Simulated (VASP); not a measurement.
**ZrPbO3: single point with LDA**

ZrPbO3:

```
Zr Pb O
1.0
     4.20893    0.00000    0.00000
     0.00000    4.20893    0.00000
     0.00000    0.00000    4.20893
Zr Pb O
1 1 3
Direct
  0.00000 0.00000 0.00000
  0.50000 0.50000 0.50000
  0.50000 0.00000 0.00000
  0.00000 0.00000 0.50000
  0.00000 0.50000 0.00000
```

| Quantity | Value |
| --- | --- |
| Program | VASP 6.6.1 |
| Task | single point |
| Functional | LDA |
| Potentials or basis | VASP PAW LDA potentials, release 64 (Zr_sv, Pb_d, O) |
| Cutoff | 600 eV |
| k mesh | 4 × 4 × 4 |
| Occupations | gaussian, width 0.1 eV |
| Spin | no spin polarisation |
| Dipole correction | no |
| Further INCAR settings | ALGO = Normal; EDIFF = 1e-06; NBANDS = 30 |

The pressure is -10.9 GPa. The band gap on the k mesh is 2.16 eV (least direct gap 2.30 eV).

Levels at points of the mesh, in eV from the valence-band top:
```tsv
k point	band 20	band 21	band 22	band 23	band 24	band 25
(0.00, 0.00, 0.00)	-0.46	-0.46	-0.46	3.49	3.49	3.49
(0.50, 0.00, 0.00)	-0.49	-0.49	-0.14	2.16	3.54	4.79
(0.50, 0.50, 0.00)	-1.69	-0.87	0.00	4.04	4.16	4.16
(0.50, 0.50, 0.50)	-0.02	-0.02	-0.02	5.32	5.32	5.32
```

Wall time 23 s on 1 thread of Intel Xeon 8481C, on a shared host, peak memory 0.18 GiB.

Caveat: the cell stands under tension; spin-orbit coupling is left out, which moves the levels of the heavy elements. A k mesh can miss the band edges.
